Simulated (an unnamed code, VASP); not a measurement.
# BaTiO3 in VASP and in the unnamed code

File INCAR:

```
ALGO = Normal
EDIFF = 1E-6
ENCUT = 1340
GGA = PE
GGA_COMPAT = F
ISIF = 2
ISMEAR = 0
LASPH = T
LCHARG = T
LELF = T
LREAL = F
LVHAR = T
LWAVE = F
NBANDS = 28
NELM = 120
PREC = Accurate
SIGMA = 0.01
```

Contents of KPOINTS:

```
k-points
0
Gamma
  6 6 6
```

Contents of POSCAR:

```
BaTiO3
1.0
    4.1037456279      0.0000000000      0.0000000000
    0.0000000000      4.1037456279      0.0000000000
    0.0000000000      0.0000000000      4.1037456279
Ba Ti O
1 1 3
Direct
    0.5000000000      0.5000000000      0.5000000000
    0.0000000000      0.0000000000      0.0000000000
    0.5000000000      0.0000000000      0.0000000000
    0.0000000000      0.5000000000      0.0000000000
    0.0000000000      0.0000000000      0.5000000000
```

Input for the unnamed code:

```yaml
crystal:
  lattice:
    - [4.1037456278800875, 0.0, 0.0]
    - [0.0, 4.1037456278800875, 0.0]
    - [0.0, 0.0, 4.1037456278800875]
  atoms:
    - { symbol: Ba, position: [0.5, 0.5, 0.5] }
    - { symbol: Ti, position: [0.0, 0.0, 0.0] }
    - { symbol: O, position: [0.5, 0.0, 0.0] }
    - { symbol: O, position: [0.0, 0.5, 0.0] }
    - { symbol: O, position: [0.0, 0.0, 0.5] }
basis:
  ecutwfc: 550.0
kpoints:
  mp_grid:
    grid: [6, 6, 6]
hamiltonian:
  xc: pbe
  pseudopotentials:
    kind: paw
scf:
  occupations:
    method: fixed
output:
  stress: true
```

Alike in both runs: task single point; functional PBE; k mesh 6 × 6 × 6; no spin polarisation.

```csv
,VASP,unnamed code
version,VASP 6.6.1,unnamed code
potentials or method,"VASP PAW PBE potentials, release 64 (Ba_sv, Ti_sv, O_h), cutoff 1340 eV","plane waves, PAW"
occupations,"gaussian, width 0.01 eV",fixed
valence electrons in the cell,40,40
```

VASP gave:

| Quantity | Value |
| --- | --- |
| pressure (GPa) | -7.6 |

Problem. Estimate the unnamed code's values.

Solution. Pressure (GPa): -8.8.

Neither program's run includes spin-orbit coupling.
